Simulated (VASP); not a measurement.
# K (Cmcm) in VASP: single point with PBEsol

Aim: the single point of K with PBEsol.

Everything below comes from runs of VASP 6.6.1. Logs are shortened: lines on timing, memory, paths and dates and some standing lists are left out, and cuts for length are marked.

## (1) The cell of the first run

It takes space group Cmcm (No. 63, orthorhombic). Conventional cell: a = 4.687 Å, b = 8.188 Å, c = 7.591 Å, α = 90.00°, β = 90.00°, γ = 90.00°.

## (2) Single point, PBEsol

Contents of INCAR:

```
PREC     = Accurate       # precision mode
ENCUT    = 520            # plane-wave cutoff, eV
EDIFF    = 1E-6           # SCF threshold, eV
ISMEAR   = 0              # smearing method
SIGMA    = 0.1            # smearing width, eV
LREAL    = False          # projectors in reciprocal space
LASPH    = True           # aspherical terms in the spheres
NELM     = 100            # most SCF steps
ALGO     = Fast           # electronic algorithm
ISIF     = 2              # what is computed and relaxed
LWAVE    = False          # write WAVECAR
LCHARG   = False          # write CHGCAR
GGA      = PS             # functional
NBANDS   = 16             # bands
```

Contents of KPOINTS:

```
Automatic mesh
0
Gamma
  10 10 6
```

Contents of POSCAR:

```
K
1.0
    2.3435644806     -4.0940708510      0.0000000000
    2.3435644806      4.0940708510      0.0000000000
    0.0000000000      0.0000000000      7.5907749389
K
2
Direct
    0.8349258781      0.1650741219      0.7500000000
    0.1650741219      0.8349258781      0.2500000000
```

Potentials or basis: VASP PAW PBE potentials, release 64 (K_sv).

Run with:

```console
cat potpaw_PBE.64/K_sv/POTCAR > POTCAR
mpirun -np 1 vasp_std > vasp.out
```

OUTCAR:

```text
PREC = Accurate
   ENCUT = 520
   EDIFF = 1E-6
   ISMEAR = 0
   LREAL = False
   LASPH = True
   NELM = 100
   ISIF = 2
   GGA = PS

 ion  position               nearest neighbor table
   1  0.835  0.165  0.750-
   2  0.165  0.835  0.250-

  LATTYP: Found a base centered orthorhombic cell.
 ALAT       =     4.6871289612
 B/A-ratio  =     1.7469418422
 C/A-ratio  =     1.6194935112

  Lattice vectors:

 A1 = (   2.3435644806,  -4.0940708510,   0.0000000000)
 A2 = (   2.3435644806,   4.0940708510,   0.0000000000)
 A3 = (   0.0000000000,   0.0000000000,   7.5907749389)

Analysis of symmetry for initial positions (statically):
=====================================================================
 Subroutine PRICEL returns:
 Original cell was already a primitive cell.

 Routine SETGRP: Setting up the symmetry group for a
 base centered orthorhombic supercell.

 Subroutine GETGRP returns: Found  8 space group operations
 (whereof  4 operations were pure point group operations)
 out of a pool of  8 trial point group operations.

The static configuration has the point symmetry C_2h.
 The point group associated with its full space group is D_2h.

Analysis of symmetry for dynamics (positions and initial velocities):
=====================================================================
 Subroutine PRICEL returns:
 Original cell was already a primitive cell.

 Routine SETGRP: Setting up the symmetry group for a
 base centered orthorhombic supercell.

 Subroutine GETGRP returns: Found  8 space group operations
 (whereof  4 operations were pure point group operations)
 out of a pool of  8 trial point group operations.

The dynamic configuration has the point symmetry C_2h.
 The point group associated with its full space group is D_2h.

 Subroutine INISYM returns: Found  8 space group operations
 (whereof  4 operations are pure point group operations),
 and found     1 'primitive' translations

----------------------------------------------------------------------------------------

                                     Primitive cell

  volume of cell :     145.6627

  direct lattice vectors                    reciprocal lattice vectors
     2.343564481 -4.094070851  0.000000000     0.213350221 -0.122127833  0.000000000
     2.343564481  4.094070851  0.000000000     0.213350221  0.122127833  0.000000000
     0.000000000  0.000000000  7.590774939     0.000000000  0.000000000  0.131738855

  length of vectors
     4.717383873  4.717383873  7.590774939     0.245832309  0.245832309  0.131738855

  position of ions in fractional coordinates (direct lattice)
     0.834925878  0.165074122  0.750000000
     0.165074122  0.834925878  0.250000000

  ion indices of the primitive-cell ions
   primitive index   ion index
                 1           1
                 2           2

----------------------------------------------------------------------------------------

 KPOINTS: Automatic mesh

Automatic generation of k-mesh.
 Grid dimensions read from file:
 generate k-points for:   10   10    6

 Generating k-lattice:

  Cartesian coordinates                     Fractional coordinates (reciprocal lattice)
     0.021335022 -0.012212783  0.000000000     0.100000000 -0.000000000  0.000000000
     0.021335022  0.012212783  0.000000000    -0.000000000  0.100000000  0.000000000
     0.000000000  0.000000000  0.021956476     0.000000000  0.000000000  0.166666667

  Length of vectors
     0.024583231  0.024583231  0.021956476

  Shift w.r.t. Gamma in fractional coordinates (k-lattice)
     0.000000000  0.000000000  0.000000000

 Subroutine IBZKPT returns following result:
 ===========================================

 Found    124 irreducible k-points:

 Following reciprocal coordinates:
            Coordinates               Weight
  0.000000  0.000000  0.000000      1.000000
  0.100000  0.000000  0.000000      4.000000
  0.200000  0.000000  0.000000      4.000000
  0.300000  0.000000  0.000000      4.000000
  0.400000  0.000000  0.000000      4.000000
  0.500000  0.000000  0.000000      2.000000
[... 16 lines left out ...]
  0.300000  0.300000  0.000000      2.000000
  0.400000  0.300000  0.000000      4.000000
 [... further k-points ...]
   k-points           NKPTS =    124   k-points in BZ     NKDIM =    124   number of bands    NBANDS=     16
   number of dos      NEDOS =    301   number of ions     NIONS =      2
   total plane-waves  NPLWV =  72576
   dimension x,y,z NGX =    36 NGY =   36 NGZ =   56
   dimension x,y,z NGXF=    72 NGYF=   72 NGZF=  112
   ions per type =               2
   NGX,Y,Z   is equivalent  to a cutoff of  12.69, 12.69, 12.26 a.u.
   NGXF,Y,Z  is equivalent  to a cutoff of  25.37, 25.37, 24.53 a.u.
 SYSTEM =  unknown system
   PREC   = accura    normal or accurate (medium, high low for compatibility)
   ISTART =      0    job   : 0-new  1-cont  2-samecut
   ICHARG =      2    charge: 1-file 2-atom 10-const
   ISPIN  =      1    spin polarized calculation?
   LNONCOLLINEAR =      F non collinear calculations
   LSORBIT =      F    spin-orbit coupling
   LASPH  =      T    aspherical Exc in radial PAW
   ENCUT  =  520.0 eV  38.22 Ry    6.18 a.u.   8.77  8.77 14.11*2*pi/ulx,y,z
   NELM   =    100;   NELMIN=  2; NELMDL= -5     # of ELM steps
   EDIFF  = 0.1E-05   stopping-criterion for ELM
   LREAL  =      F    real-space projection
   EDIFFG = 0.1E-04   stopping-criterion for IOM
   NSW    =      0    number of steps for IOM
   IBRION =     -1    ionic relax: 0-MD 1-quasi-New 2-CG
   NFREE  =      0    steps in history (QN), initial steepest desc. (CG)
   ISIF   =      2    stress and relaxation
   ISYM   =      2    0-nonsym 1-usesym 2-fastsym
   POTIM  = 0.5000    time-step for ionic-motion
   TEBEG  =    0.0;   TEEND  =   0.0 temperature during run
   PSTRESS=    0.0 pullay stress
   NELECT =      18.0000    total number of electrons
   NUPDOWN=      -1.0000    fix difference up-down
   EMIN   =  10.00;   EMAX   =-10.00  energy-range for DOS
   EFERMI =   0.00;   METHOD = LEGACY
   ISMEAR =     0;   SIGMA  =   0.10  broadening in eV -4-tet -1-fermi 0-gaus
   EFERMI_NEDOS =   21; number of points for ismear=-14 and -15
   IALGO  =     68    algorithm
   IMIX   =      4    mixing-type and parameters
     AMIX     =   0.40;   BMIX     =  1.00
     AMIX_MAG =   1.60;   BMIX_MAG =  1.00
  volume/ion in A,a.u.               =      72.83       491.49
  Fermi-wavevector in a.u.,A,eV,Ry     =   0.815423  1.540926  9.046710  0.664914
  Thomas-Fermi vector in A             =   1.925508
   LORBIT       =      0    0 simple, 1 ext, 2 COOP (PROOUT), +10 PAW based schemes
   GGA     = PS    functional components
   LHFCALC =     F    Hartree Fock is set to
   AEXX    =    0.0000 exact exchange contribution
   IVDW    =     0    specifies the selected vdW correction
   LEPSILON=     F    determine dielectric tensor
   LRPA    =     F    only Hartree local field effects (RPA)
 non-spin polarized calculation
 RMM-DIIS sequential band-by-band and
 Gauss-broadening in eV      SIGMA  =   0.10
  energy-cutoff  :      520.00
  volume of cell :      145.66
 maximum number of plane-waves:      3950
   NGX = 17   NGY = 17   NGZ = 29

 number of electron      18.0000002 magnetization

 Free energy of the ion-electron system (eV)
  ---------------------------------------------------
  ext. energy  EPLUGINS =         0.00000000
  ---------------------------------------------------
  free energy    TOTEN  =        -2.27190827 eV

  energy without entropy =       -2.26498477  energy(sigma->0) =       -2.26844652

 E-fermi :  -0.1617     XC(G=0):  -5.7203

 val. band max:       -0.1967335944   @ k =   0.3000   0.2000   0.3333
 cond. band min:      -0.1466139346   @ k =  -0.4000   0.4000   0.5000
 fundamental gap:      0.0501196598
 Fermi energy:        -0.1616729527

 k-point     1 :       0.0000    0.0000    0.0000
  band No.  band energies     occupation
      1     -32.1278      2.00000
      2     -32.1236      2.00000
      3     -15.7099      2.00000
      4     -15.6490      2.00000
      5     -15.6481      2.00000
      6     -15.6382      2.00000
[... 8 lines left out ...]
     15       4.3189      0.00000
     16       4.3586      0.00000

 k-point     2 :       0.1000    0.0000    0.0000
  band No.  band energies     occupation
      1     -32.1275      2.00000
      2     -32.1235      2.00000
      3     -15.7076      2.00000
      4     -15.6532      2.00000
      5     -15.6503      2.00000
      6     -15.6431      2.00000
[... 8 lines left out ...]
     15       4.3166      0.00000
     16       4.4426      0.00000

 k-point     3 :       0.2000    0.0000    0.0000
  band No.  band energies     occupation
      1     -32.1266      2.00000
      2     -32.1231      2.00000
      3     -15.7013      2.00000
      4     -15.6660      2.00000
      5     -15.6561      2.00000
      6     -15.6544      2.00000
[... 8 lines left out ...]
     15       4.1057      0.00000
     16       4.3267      0.00000

 k-point     4 :       0.3000    0.0000    0.0000
  band No.  band energies     occupation
      1     -32.1254      2.00000
      2     -32.1227      2.00000
      3     -15.6924      2.00000
      4     -15.6821      2.00000
      5     -15.6718      2.00000
      6     -15.6593      2.00000
[... 8 lines left out ...]
     15       4.0549      0.00000
     16       4.3401      0.00000
[... 324 lines left out ...]
 k-point    22 :      -0.2000    0.2000    0.0000
  band No.  band energies     occupation
      1     -32.1266      2.00000
      2     -32.1231      2.00000
      3     -15.7013      2.00000
      4     -15.6661      2.00000
      5     -15.6559      2.00000
      6     -15.6535      2.00000
[... 8 lines left out ...]
     15       4.1699      0.00000
     16       4.3946      0.00000

 k-point    23 :       0.3000    0.3000    0.0000
  band No.  band energies     occupation
      1     -32.1232      2.00000
      2     -32.1226      2.00000
      3     -15.6909      2.00000
      4     -15.6823      2.00000
      5     -15.6757      2.00000
      6     -15.6709      2.00000
[... 8 lines left out ...]
     15       2.8362      0.00000
     16       3.8527      0.00000

 k-point    24 :       0.4000    0.3000    0.0000
  band No.  band energies     occupation
      1     -32.1232      2.00000
      2     -32.1227      2.00000
      3     -15.6900      2.00000
      4     -15.6813      2.00000
      5     -15.6762      2.00000
      6     -15.6705      2.00000
[... 8 lines left out ...]
     15       2.8308      0.00000
     16       3.8295      0.00000

 [... further k-points ...]

------------------------ aborting loop because EDIFF is reached ----------------------------------------

  FORCE on cell =-STRESS in cart. coord.  units (eV):
  Direction    XX          YY          ZZ          XY          YZ          ZX
  --------------------------------------------------------------------------------------
  -------------------------------------------------------------------------------------
  Total       -0.0785035     -0.0983165     -0.0753173      0.0000000      0.0000000      0.0000000
  in kB       -0.8634781     -1.0814061     -0.8284317      0.0000000      0.0000000      0.0000000
  external PRESSURE =      -0.9244386 kB  Pullay stress =       0.0000000 kB

 VOLUME and BASIS-vectors are now :
 -----------------------------------------------------------------------------
  energy-cutoff  :      520.00
  volume of cell :      145.66
      direct lattice vectors                 reciprocal lattice vectors
     2.343564481 -4.094070851  0.000000000     0.213350221 -0.122127833  0.000000000
     2.343564481  4.094070851  0.000000000     0.213350221  0.122127833  0.000000000
     0.000000000  0.000000000  7.590774939     0.000000000  0.000000000  0.131738855

 POSITION                                       TOTAL-FORCE (eV/Angst)
 -----------------------------------------------------------------------------------
      2.34356     -2.74242      5.69308         0.000000     -0.000150     -0.000000
      2.34356      2.74242      1.89769         0.000000      0.000150      0.000000
 -----------------------------------------------------------------------------------
    total drift:                               -0.000000     -0.000000     -0.000000

  FREE ENERGIE OF THE ION-ELECTRON SYSTEM (eV)
  ---------------------------------------------------
  free  energy   TOTEN  =        -2.2719082682 eV

  energy  without entropy=       -2.2649847688  energy(sigma->0) =       -2.26844652
```

Run time: 5.8 min. Hardware: 1 thread of Oxide Virtual Turin-like, shared host; peak memory 0.36 GiB.

Results:

- Free energy: -2.2719 eV
- Pressure: -0.1 GPa
- Band gap on the k mesh: zero (bands 9 and 10 overlap by 2.34 eV)

Levels at points of the mesh, in eV from the Fermi level:
```
           k point  band 5  band 6  band 7  band 8  band 9  band 10  band 11  band 12  band 13  band 14
(0.00, 0.00, 0.00)  -15.49  -15.48  -15.48  -15.48   -2.16     0.37     0.61     4.05     4.12     4.24
(0.50, 0.00, 0.00)  -15.52  -15.50  -15.49  -15.49    0.13     0.26     1.67     1.98     2.36     2.81
(0.50, 0.50, 0.00)  -15.52  -15.50  -15.49  -15.48    0.10     0.23     1.67     1.99     2.31     2.79
(0.00, 0.00, 0.50)  -15.48  -15.48  -15.48  -15.48   -1.43    -1.43     2.83     2.83     4.09     4.09
(0.50, 0.00, 0.50)  -15.50  -15.50  -15.49  -15.49    0.64     0.64     0.88     0.88     3.12     3.12
(0.50, 0.50, 0.50)  -15.49  -15.49  -15.49  -15.49    0.61     0.61     0.86     0.86     3.12     3.12
```

Caveat: the PAW data sets were made with another functional, which shifts forces and pressure a little.

The gap in the log of VASP goes by the Fermi energy; the results here count the filled bands.